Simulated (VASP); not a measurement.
# HfTe2 in VASP: further runs

Aim: see how the results for HfTe2 move with the level of theory and the settings. Levels: LDA, PBE. Tasks: single point.

All numbers are computed with VASP 6.6.1; they aren't measurements. Logs are shortened: lines on timing, memory, paths and dates and some standing lists are left out, and cuts for length are marked.

## (1) The cell of the first run

The cell holds a slab with vacuum, 3 atoms: a = 3.839 Å, b = 3.839 Å, c = 27.086 Å, α = 90.00°, β = 90.00°, γ = 120.00°.

## (2) Single point, LDA

Contents of INCAR:

```
PREC = Accurate
ENCUT = 400
EDIFF = 1E-6
ISMEAR = 0
SIGMA = 0.05
LREAL = False
LASPH = True
NELM = 120
ALGO = Normal
ISIF = 2
LWAVE = False
LCHARG = False
LDIPOL = True
IDIPOL = 3
DIPOL = 0.5 0.5 0.500
NBANDS = 18
GGA_COMPAT = False
NELMDL = -8
```

Contents of KPOINTS:

```
Automatic mesh
0
Gamma
  12 12 1
```

Contents of POSCAR:

```
HfTe2
1.0
    3.8392424610      0.0000000000      0.0000000000
   -1.9196212300      3.3248815020      0.0000000000
    0.0000000000      0.0000000000     27.0859159720
Te Hf
2 1
Direct
    0.6666666667      0.3333333333      0.4345977816
    0.3333333333      0.6666666667      0.5654022184
    0.0000000000      0.0000000000      0.5000000000
```

Potentials or basis: VASP PAW LDA potentials, release 64 (Te, Hf_pv).

Run with:

```bash
> cat potpaw_LDA.64/Te/POTCAR potpaw_LDA.64/Hf_pv/POTCAR > POTCAR
> mpirun -np 1 vasp_std > vasp.out
```

OUTCAR:

```text
PREC = Accurate
   ENCUT = 400
   EDIFF = 1E-6
   ISMEAR = 0
   LREAL = False
   LASPH = True
   NELM = 120
   ISIF = 2
   NELMDL = -8

 ion  position               nearest neighbor table
   1  0.667  0.333  0.435-   3 2.84   3 2.84   3 2.84
   2  0.333  0.667  0.565-   3 2.84   3 2.84   3 2.84
   3  0.000  0.000  0.500-   1 2.84   2 2.84   2 2.84   1 2.84   1 2.84   2 2.84

  LATTYP: Found a hexagonal cell.
 ALAT       =     3.8392424610
 C/A-ratio  =     7.0550157348

  Lattice vectors:

 A1 = (   3.8392424610,   0.0000000000,   0.0000000000)
 A2 = (  -1.9196212300,   3.3248815020,   0.0000000000)
 A3 = (   0.0000000000,   0.0000000000,  27.0859159720)

Analysis of symmetry for initial positions (statically):
=====================================================================
 Subroutine PRICEL returns:
 Original cell was already a primitive cell.

 Routine SETGRP: Setting up the symmetry group for a
 hexagonal supercell.

 Subroutine GETGRP returns: Found 12 space group operations
 (whereof 12 operations were pure point group operations)
 out of a pool of 24 trial point group operations.

The static configuration has the point symmetry D_3d.

Analysis of symmetry for dynamics (positions and initial velocities):
=====================================================================
 Subroutine PRICEL returns:
 Original cell was already a primitive cell.

 Routine SETGRP: Setting up the symmetry group for a
 hexagonal supercell.

 Subroutine GETGRP returns: Found 12 space group operations
 (whereof 12 operations were pure point group operations)
 out of a pool of 24 trial point group operations.

The dynamic configuration has the point symmetry D_3d.

 Subroutine INISYM returns: Found 12 space group operations
 (whereof 12 operations are pure point group operations),
 and found     1 'primitive' translations

----------------------------------------------------------------------------------------

                                     Primitive cell

  volume of cell :     345.7524

  direct lattice vectors                    reciprocal lattice vectors
     3.839242461  0.000000000  0.000000000     0.260468051  0.150381299  0.000000000
    -1.919621230  3.324881502  0.000000000     0.000000000  0.300762598  0.000000000
     0.000000000  0.000000000 27.085915972     0.000000000  0.000000000  0.036919556

  length of vectors
     3.839242461  3.839242460 27.085915972     0.300762598  0.300762598  0.036919556

  position of ions in fractional coordinates (direct lattice)
     0.666666667  0.333333333  0.434597782
     0.333333333  0.666666667  0.565402218
     0.000000000  0.000000000  0.500000000

  ion indices of the primitive-cell ions
   primitive index   ion index
                 1           1
                 2           2
                 3           3

----------------------------------------------------------------------------------------

 KPOINTS: Automatic mesh

Automatic generation of k-mesh.
 Grid dimensions read from file:
 generate k-points for:   12   12    1

 Generating k-lattice:

  Cartesian coordinates                     Fractional coordinates (reciprocal lattice)
     0.021705671  0.012531775  0.000000000     0.083333333 -0.000000000  0.000000000
     0.000000000  0.025063550  0.000000000     0.000000000  0.083333333  0.000000000
     0.000000000  0.000000000  0.036919556     0.000000000  0.000000000  1.000000000

  Length of vectors
     0.025063550  0.025063550  0.036919556

  Shift w.r.t. Gamma in fractional coordinates (k-lattice)
     0.000000000  0.000000000  0.000000000

 Subroutine IBZKPT returns following result:
 ===========================================

 Found     19 irreducible k-points:

 Following reciprocal coordinates:
            Coordinates               Weight
  0.000000  0.000000  0.000000      1.000000
  0.083333  0.000000  0.000000      6.000000
  0.166667  0.000000  0.000000      6.000000
  0.250000  0.000000  0.000000      6.000000
  0.333333  0.000000  0.000000      6.000000
  0.416667  0.000000  0.000000      6.000000
[... 11 lines left out ...]
  0.333333  0.250000  0.000000     12.000000
  0.333333  0.333333  0.000000      2.000000
   k-points           NKPTS =     19   k-points in BZ     NKDIM =     19   number of bands    NBANDS=     18
   number of dos      NEDOS =    301   number of ions     NIONS =      3
   total plane-waves  NPLWV = 141120
   dimension x,y,z NGX =    28 NGY =   28 NGZ =  180
   dimension x,y,z NGXF=    56 NGYF=   56 NGZF=  360
   ions per type =               2   1
   NGX,Y,Z   is equivalent  to a cutoff of  12.12, 12.12, 11.05 a.u.
   NGXF,Y,Z  is equivalent  to a cutoff of  24.25, 24.25, 22.10 a.u.
 SYSTEM =  unknown system
   PREC   = accura    normal or accurate (medium, high low for compatibility)
   ISTART =      0    job   : 0-new  1-cont  2-samecut
   ICHARG =      2    charge: 1-file 2-atom 10-const
   ISPIN  =      1    spin polarized calculation?
   LNONCOLLINEAR =      F non collinear calculations
   LSORBIT =      F    spin-orbit coupling
   LASPH  =      T    aspherical Exc in radial PAW
   ENCUT  =  400.0 eV  29.40 Ry    5.42 a.u.   6.26  6.26 44.17*2*pi/ulx,y,z
   NELM   =    120;   NELMIN=  2; NELMDL= -8     # of ELM steps
   EDIFF  = 0.1E-05   stopping-criterion for ELM
   LREAL  =      F    real-space projection
   EDIFFG = 0.1E-04   stopping-criterion for IOM
   NSW    =      0    number of steps for IOM
   IBRION =     -1    ionic relax: 0-MD 1-quasi-New 2-CG
   NFREE  =      0    steps in history (QN), initial steepest desc. (CG)
   ISIF   =      2    stress and relaxation
   ISYM   =      2    0-nonsym 1-usesym 2-fastsym
   POTIM  = 0.5000    time-step for ionic-motion
   TEBEG  =    0.0;   TEEND  =   0.0 temperature during run
   PSTRESS=    0.0 pullay stress
   NELECT =      22.0000    total number of electrons
   NUPDOWN=      -1.0000    fix difference up-down
   EMIN   =  10.00;   EMAX   =-10.00  energy-range for DOS
   EFERMI =   0.00;   METHOD = LEGACY
   ISMEAR =     0;   SIGMA  =   0.05  broadening in eV -4-tet -1-fermi 0-gaus
   EFERMI_NEDOS =   21; number of points for ismear=-14 and -15
   IALGO  =     38    algorithm
   IMIX   =      4    mixing-type and parameters
     AMIX     =   0.40;   BMIX     =  1.00
     AMIX_MAG =   1.60;   BMIX_MAG =  1.00
  volume/ion in A,a.u.               =     115.25       777.75
  Fermi-wavevector in a.u.,A,eV,Ry     =   0.653573  1.235074  5.811830  0.427157
  Thomas-Fermi vector in A             =   1.723856
   LORBIT       =      0    0 simple, 1 ext, 2 COOP (PROOUT), +10 PAW based schemes
   GGA     = CA    functional components
   LHFCALC =     F    Hartree Fock is set to
   AEXX    =    0.0000 exact exchange contribution
   IVDW    =     0    specifies the selected vdW correction
   LEPSILON=     F    determine dielectric tensor
   LRPA    =     F    only Hartree local field effects (RPA)
 non-spin polarized calculation
 Gauss-broadening in eV      SIGMA  =   0.05
  energy-cutoff  :      400.00
  volume of cell :      345.75
 maximum number of plane-waves:      6309
 NGX is ok and might be reduce to    28
   NGX = 13   NGY = 13   NGZ = 89

 dipolmoment           0.000000      0.000000      0.000000 electrons x Angstroem

 number of electron      21.9999997 magnetization

 dipolmoment           0.000000      0.000000     -0.000000 electrons x Angstroem

 Free energy of the ion-electron system (eV)
  ---------------------------------------------------
  ext. energy  EPLUGINS =         0.00000000
  ---------------------------------------------------
  free energy    TOTEN  =       -20.52417361 eV

  energy without entropy =      -20.52335624  energy(sigma->0) =      -20.52376492

 E-fermi :  -2.3253     XC(G=0):  -2.9096

 val. band max:       -2.3602399358   @ k =   0.4167   0.0000   0.0000
 cond. band min:      -2.2303952568   @ k =   0.3333   0.0000   0.0000
 fundamental gap:      0.1298446789
 Fermi energy:        -2.3252940502

 k-point     1 :       0.0000    0.0000    0.0000
  band No.  band energies     occupation
      1     -33.4215      2.00000
      2     -33.4067      2.00000
      3     -33.4067      2.00000
      4     -14.5264      2.00000
      5     -13.4561      2.00000
      6      -6.9932      2.00000
[... 10 lines left out ...]
     17       2.1713      0.00000
     18       2.2417      0.00000

 k-point     2 :       0.0833    0.0000    0.0000
  band No.  band energies     occupation
      1     -33.4200      2.00000
      2     -33.4136      2.00000
      3     -33.4083      2.00000
      4     -14.4450      2.00000
      5     -13.4252      2.00000
      6      -6.8965      2.00000
[... 10 lines left out ...]
     17       2.0790      0.00000
     18       2.3873      0.00000

 k-point     3 :       0.1667    0.0000    0.0000
  band No.  band energies     occupation
      1     -33.4327      2.00000
      2     -33.4155      2.00000
      3     -33.4126      2.00000
      4     -14.2111      2.00000
      5     -13.3376      2.00000
      6      -6.6229      2.00000
[... 10 lines left out ...]
     17       2.4749      0.00000
     18       2.7532      0.00000

 k-point     4 :       0.2500    0.0000    0.0000
  band No.  band energies     occupation
      1     -33.4586      2.00000
      2     -33.4185      2.00000
      3     -33.4095      2.00000
      4     -13.8588      2.00000
      5     -13.2075      2.00000
      6      -6.2806      2.00000
[... 270 lines left out ...]
      4     -12.9913      2.00000
      5     -12.9020      2.00000
      6      -6.6980      2.00000
[... 10 lines left out ...]
     17       2.8920      0.00000
     18       3.6836      0.00000

 k-point    18 :       0.3333    0.2500    0.0000
  band No.  band energies     occupation
      1     -33.4907      2.00000
      2     -33.4609      2.00000
      3     -33.3955      2.00000
      4     -12.8561      2.00000
      5     -12.7779      2.00000
      6      -6.8679      2.00000
[... 10 lines left out ...]
     17       2.8819      0.00000
     18       3.8027      0.00000

 k-point    19 :       0.3333    0.3333    0.0000
  band No.  band energies     occupation
      1     -33.4779      2.00000
      2     -33.4779      2.00000
      3     -33.3947      2.00000
      4     -12.7702      2.00000
      5     -12.7702      2.00000
      6      -6.6225      2.00000
[... 10 lines left out ...]
     17       2.5640      0.00000
     18       4.5875      0.00000

------------------------ aborting loop because EDIFF is reached ----------------------------------------

 vacuum level on the upper side and lower side of the slab       (xc-potential included)        -0.007        -0.007

  FORCE on cell =-STRESS in cart. coord.  units (eV):
  Direction    XX          YY          ZZ          XY          YZ          ZX
  --------------------------------------------------------------------------------------
  -------------------------------------------------------------------------------------
  Total        0.0115700      0.0115700      0.0512087      0.0000000     -0.0000000      0.0000000
  in kB        0.0536139      0.0536139      0.2372951      0.0000000     -0.0000000      0.0000000
  external PRESSURE =       0.1148410 kB  Pullay stress =       0.0000000 kB

 VOLUME and BASIS-vectors are now :
 -----------------------------------------------------------------------------
  energy-cutoff  :      400.00
  volume of cell :      345.75
      direct lattice vectors                 reciprocal lattice vectors
     3.839242461  0.000000000  0.000000000     0.260468051  0.150381299  0.000000000
    -1.919621230  3.324881502  0.000000000     0.000000000  0.300762598  0.000000000
     0.000000000  0.000000000 27.085915972     0.000000000  0.000000000  0.036919556

 POSITION                                       TOTAL-FORCE (eV/Angst)
 -----------------------------------------------------------------------------------
      1.91962      1.10829     11.77148        -0.000000      0.000000     -0.019685
      0.00000      2.21659     15.31444         0.000000     -0.000000      0.019685
      0.00000      0.00000     13.54296         0.000000      0.000000      0.000000
 -----------------------------------------------------------------------------------
    total drift:                                0.000000     -0.000000     -0.000000

  FREE ENERGIE OF THE ION-ELECTRON SYSTEM (eV)
  ---------------------------------------------------
  free  energy   TOTEN  =       -20.5241736066 eV

  energy  without entropy=      -20.5233562427  energy(sigma->0) =      -20.52376492

 vacuum level on the upper side and lower side of the slab         2.665         2.665
```

Run time: 3.1 min. Hardware: 1 thread of Intel Xeon (Emerald Rapids), shared host; peak memory 0.33 GiB.

Results:

```yaml
Free_energy: -20.5242 eV
Largest_force: 0.020 eV/Å
Band_gap_on_the_k_mesh: zero (bands 11 and 12 overlap by 0.77 eV)
```

Forces in eV/Å, atoms in the order of the input:
```
Te   0.000  0.000 -0.020
Te   0.000  0.000  0.020
Hf   0.000  0.000  0.000
```

Levels at points of the mesh, in eV from the Fermi level:
```tsv
k point	band 7	band 8	band 9	band 10	band 11	band 12	band 13	band 14	band 15	band 16
(0.00, 0.00, 0.00)	-1.90	-1.90	-1.53	0.70	0.70	0.95	1.02	1.02	4.08	4.50
(0.50, 0.00, 0.00)	-3.81	-2.68	-2.13	-1.79	-0.82	-0.07	2.74	2.90	3.54	4.41
```

Caveat: spin-orbit coupling is left out, which moves the levels of the heavy elements.

## (3) Single point, PBE

This run uses another cell than the first one.

Contents of INCAR:

```
ALGO = Normal ; DIPOL = 0.5 0.5 0.500
EDIFF = 1E-6 ; ENCUT = 400
GGA = PE ; GGA_COMPAT = False
IDIPOL = 3 ; ISIF = 2
ISMEAR = 0 ; LASPH = True
LCHARG = True ; LDIPOL = True
LELF = True ; LREAL = False
LVACPOTAV = True ; LVHAR = True
LWAVE = False ; NBANDS = 18
NELM = 120 ; NELMDL = -8
PREC = Accurate ; SIGMA = 0.05
```

Contents of KPOINTS:

```
k-points
0
Gamma
  6 6 1
```

Contents of POSCAR:

```
HfTe2
1.0
    3.9875543040      0.0000000000      0.0000000000
   -1.9937771520      3.4533233260      0.0000000000
    0.0000000000      0.0000000000     27.0598191280
Te Hf
2 1
Direct
    0.6666666667      0.3333333333      0.4347758101
    0.3333333333      0.6666666667      0.5652241899
    0.0000000000      0.0000000000      0.5000000000
```

Potentials or basis: VASP PAW PBE potentials, release 64 (Te, Hf_pv).

Run with:

```bash
> cat potpaw_PBE.64/Te/POTCAR potpaw_PBE.64/Hf_pv/POTCAR > POTCAR
> mpirun -np 1 vasp_std > vasp.out
```

Run time: 1.9 min. Hardware: 1 thread of Intel Xeon (Emerald Rapids), shared host; peak memory 0.37 GiB.

It converged, with:

```
Free energy            : -18.6479 eV
Largest force          : 0.018 eV/Å
Band gap on the k mesh : zero (bands 11 and 12 overlap by 0.26 eV)
```

Forces in eV/Å, atoms in the order of the input:
```
Te   0.000  0.000 -0.018
Te   0.000  0.000  0.018
Hf   0.000  0.000  0.000
```

Levels at points of the mesh, in eV from the Fermi level:
```tsv
k point	band 7	band 8	band 9	band 10	band 11	band 12	band 13	band 14	band 15	band 16
(0.00, 0.00, 0.00)	-2.12	-2.12	-1.43	0.24	0.24	0.86	0.86	0.97	3.73	4.06
(0.50, 0.00, 0.00)	-3.67	-2.58	-2.24	-1.86	-1.14	-0.02	2.32	2.35	3.50	4.22
```

Caveat: spin-orbit coupling is left out, which moves the levels of the heavy elements.

The gap in the log of VASP goes by the Fermi energy; the results here count the filled bands.